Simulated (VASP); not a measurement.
A run of VASP 6.6.1 is set up as follows.

INCAR

```
ALGO = Normal
DIPOL = 0.5 0.5 0.624
EDIFF = 1E-6
ENCUT = 400
GGA = PS
GGA_COMPAT = F
IDIPOL = 3
ISIF = 2
ISMEAR = 0
IVDW = 12
LASPH = T
LCHARG = F
LDIPOL = T
LREAL = F
LWAVE = F
NBANDS = 20
NELM = 120
NELMDL = -8
PREC = Accurate
SIGMA = 0.04
```

Contents of KPOINTS:

```
k-points
0
Gamma
  12 12 1
```

Contents of POSCAR:

```
WSeS
1.0
    3.2108863890      0.0000000000      0.0000000000
   -1.6054431945      2.7807091815      0.0000000000
    0.0000000000      0.0000000000     24.7600000000
S W Se
1 1 1
Direct
    0.0000000000      0.0000000000      0.5602150179
    0.3333333333      0.6666666667      0.6217528830
    0.0000000000      0.0000000000      0.6904714211
```

Potentials or basis: VASP PAW PBE potentials, release 64 (S, W_sv, Se).

Run with:

```console
$ cat potpaw_PBE.64/S/POTCAR potpaw_PBE.64/W_sv/POTCAR potpaw_PBE.64/Se/POTCAR > POTCAR
$ mpirun -np 1 vasp_std > vasp.out
```

**Question.** Estimate the band gap on the k mesh.

**Answer.** 1.80 eV.

**Question.** What does it give for the largest force?

**Answer.** 0.123 eV/Å.

Forces on the atoms (eV/Å):
```
S    0.000  0.000 -0.123
W    0.000  0.000  0.049
Se   0.000  0.000  0.074
```

Caveat: the PAW data sets were made with another functional, which shifts forces and pressure a little; spin-orbit coupling is left out, which moves the levels of the heavy elements.

Timing: the PBEsol+D3(BJ) single point behind this (3 atoms in its input) took 2.4 min (wall time) on one MPI rank of Intel Xeon 8481C. The host was shared with other jobs, which can slow a run.
